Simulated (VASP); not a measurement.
Write the native input for VASP 6.6.1 that does the following.

```
Task                   : single point
Functional             : PBE
Potentials or basis    : VASP PAW PBE potentials, release 64 (Ru_pv, F)
Cutoff                 : 520 eV
k mesh                 : 10 × 6 × 1
Occupations            : gaussian, width 0.1 eV
Spin                   : no spin polarisation
Dipole correction      : yes
Further INCAR settings : ALGO = Normal; EDIFF = 1e-06; NBANDS = 54
```

The structure of Ru6F lies in POSCAR:

```
Ru6F
1.0
    2.7197977462      0.0000000000      0.0000000000
    0.0000000000      4.2966597640      0.0000000000
    0.0000000000      0.0000000000     20.8383397922
Ru F
6 1
Direct
    0.0000000000      0.7500000000      0.1919538716
    0.5000000000      0.2500000000      0.2296314404
    0.5000000000      0.7500000000      0.3049865779
    0.0000000000      0.2500000000      0.3407382308
    0.0000000000      0.7500000000      0.4168575090
    0.5000000000      0.2500000000      0.4481326193
    0.5000000000      0.2500000000      0.5380171121
```

The input as run:

INCAR

```
PREC = Accurate ; ENCUT = 520
EDIFF = 1E-6 ; ISMEAR = 0
SIGMA = 0.1 ; LREAL = False
LASPH = True ; NELM = 60
ALGO = Normal ; ISIF = 2
LWAVE = False ; LCHARG = False
LDIPOL = True ; IDIPOL = 3
DIPOL = 0.5 0.5 0.353 ; GGA = PE
NBANDS = 54
```

KPOINTS

```
regular mesh
0
Gamma
  10 6 1
```

Potentials or basis: VASP PAW PBE potentials, release 64 (Ru_pv, F).

Launch:

```console
$ cat potpaw_PBE.64/Ru_pv/POTCAR potpaw_PBE.64/F/POTCAR > POTCAR
$ mpirun -np 1 vasp_std > vasp.out
```

It gave:

```json
{"Largest force": "1.047 eV/Å", "Band gap on the k mesh": "zero (an odd number of electrons rules out a gap without spin polarisation)"}
```

Run time: 5.7 min on 1 thread of Intel(R) Xeon(R) 6975P-C (Granite Rapids) (shared host), peak memory 0.44 GiB.
